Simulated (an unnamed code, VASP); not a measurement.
# Ga2N: VASP beside the unnamed code

Contents of INCAR:

```
ALGO = Normal
EDIFF = 1E-6
EDIFFG = -0.04
ENCUT = 600
GGA = PE
IBRION = 2
ISIF = 3
ISMEAR = 0
LASPH = True
LCHARG = False
LREAL = False
LWAVE = False
NELM = 60
NSW = 90
PREC = Accurate
SIGMA = 0.1
```

Contents of KPOINTS:

```
k-points
0
Gamma
  6 6 6
```

Contents of POSCAR:

```
Ga2N
1.0
    0.0000000000      3.0433669800      3.0433669800
    3.0433669800      0.0000000000      3.0433669800
    3.0433669800      3.0433669800      0.0000000000
Ga N
2 1
Direct
    0.2500000000      0.2500000000      0.2500000000
    0.7500000000      0.7500000000      0.7500000000
    0.5000000000      0.5000000000      0.5000000000
```

Input for the unnamed code:

```yaml
crystal:
  lattice:
    - [0.0, 3.04336698, 3.04336698]
    - [3.04336698, 0.0, 3.04336698]
    - [3.04336698, 3.04336698, 0.0]
  atoms:
    - { symbol: Ga, position: [0.25, 0.25, 0.25] }
    - { symbol: Ga, position: [0.75, 0.75, 0.75] }
    - { symbol: "N", position: [0.5, 0.5, 0.5] }
basis:
  ecutwfc: 420
kpoints:
  mp_grid: { grid: [6, 6, 6] }
hamiltonian:
  xc: pbe
scf:
  occupations: { method: gaussian, width: 0.1 }
  lower_state_search: "off"
output:
  forces: true
  stress: true
  eigenvalues: true
relax:
  adjacent_minimum: "off"
  f_tol: 0.04
  max_steps: 70
  cell: { stress_tol: 0.4 }
```

Alike in both runs: task relaxation of cell and atoms; functional PBE; k mesh 6 × 6 × 6; occupations gaussian, width 0.1 eV; no spin polarisation.

```csv
,VASP,unnamed code
version,VASP 6.6.1,unnamed code
potentials or method,"VASP PAW PBE potentials, release 64 (Ga_d, N), cutoff 600 eV","scalar-relativistic, plane waves, PAW"
valence electrons in the cell,31,31
```

```csv
,VASP,unnamed code,unnamed code less VASP
"gap on the k mesh at the Fermi level, each at its own relaxed structure (eV)",none,none,-
relaxed volume (Å³/atom),15.29,15.31,+0.018
relaxed cell length with the largest relative difference (Å),4.018,4.020,+0.0016
```

A gap of «none» marks a metal or a gap that the smearing closes.

Noted on VASP's run: the volume moved by over 15 %.

Time and hardware:

- unnamed code: 7.9 s of wall time on 1 thread of an Arm Neoverse V1, started by `dft run input.yaml --threads 1 --pin off --max-ram 2560MiB --backend cpu --events-out ev --progress --plain --runs-dir out`.

Each time is that of a single run on a shared host, so it is rough. The unnamed code's time covers its whole relaxation, of 7 steps. The unnamed code was a development build. These times show the scale of the cost.
